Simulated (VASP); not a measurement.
A run of VASP 6.6.1:

Contents of POSCAR:

```
Hg2F3
1.0
    2.8435880000      4.9252370000      0.0000000000
   -2.8435880000      4.9252370000      0.0000000000
    0.0000000000     -3.2834920000      5.0131210000
Hg F
4 6
Direct
    0.3573100000      0.3573100000      0.0719300000
    0.1426900000      0.1426900000      0.4280700000
    0.6426900000      0.6426900000      0.9280700000
    0.8573100000      0.8573100000      0.5719300000
    0.5480000000      0.9520000000      0.7500000000
    0.2500000000      0.5480000000      0.7500000000
    0.9520000000      0.2500000000      0.7500000000
    0.4520000000      0.0480000000      0.2500000000
    0.7500000000      0.4520000000      0.2500000000
    0.0480000000      0.7500000000      0.2500000000
```

INCAR.step1

```
SYSTEM = Hg2F3
ALGO = Normal ; EDIFF = 1E-4
ENCUT = 520 ; GGA = PE
ISMEAR = -5 ; LASPH = .TRUE.
LCHARG = .FALSE. ; LREAL = .FALSE.
LWAVE = .TRUE. ; NBANDS = 56
NELM = 60 ; PREC = Accurate
SIGMA = 0.1
```

INCAR.step2

```
SYSTEM = Hg2F3
ALGO = Normal ; EDIFF = 1E-7
ENCUT = 520 ; ISIF = 2
ISMEAR = -5 ; ISTART = 1
LASPH = .TRUE. ; LCHARG = .FALSE.
LMIXTAU = .TRUE. ; LREAL = .FALSE.
LWAVE = .FALSE. ; METAGGA = R2SCAN
NBANDS = 56 ; NELM = 60
PREC = Accurate ; SIGMA = 0.1
```

KPOINTS

```
k-points
0
G
  4 4 4
  0 0 0
```

Potentials or basis: VASP PAW PBE potentials, release 64 (Hg, F).

Launch:

```sh
$ cat potpaw_PBE.64/Hg/POTCAR potpaw_PBE.64/F/POTCAR > POTCAR
$ cp INCAR.step1 INCAR
$ mpirun -np 1 vasp_std > vasp.out
$ cp INCAR.step2 INCAR
$ mpirun -np 1 vasp_std > vasp.out
```

Hardware: 1 thread of Intel Xeon 8259CL (shared host).

Question: Estimate the wall time of this run.

Answer: Wall time 25 min on 1 thread of Intel Xeon 8259CL, with other jobs on the host, peak memory 0.32 GiB. Counts: k points 13.
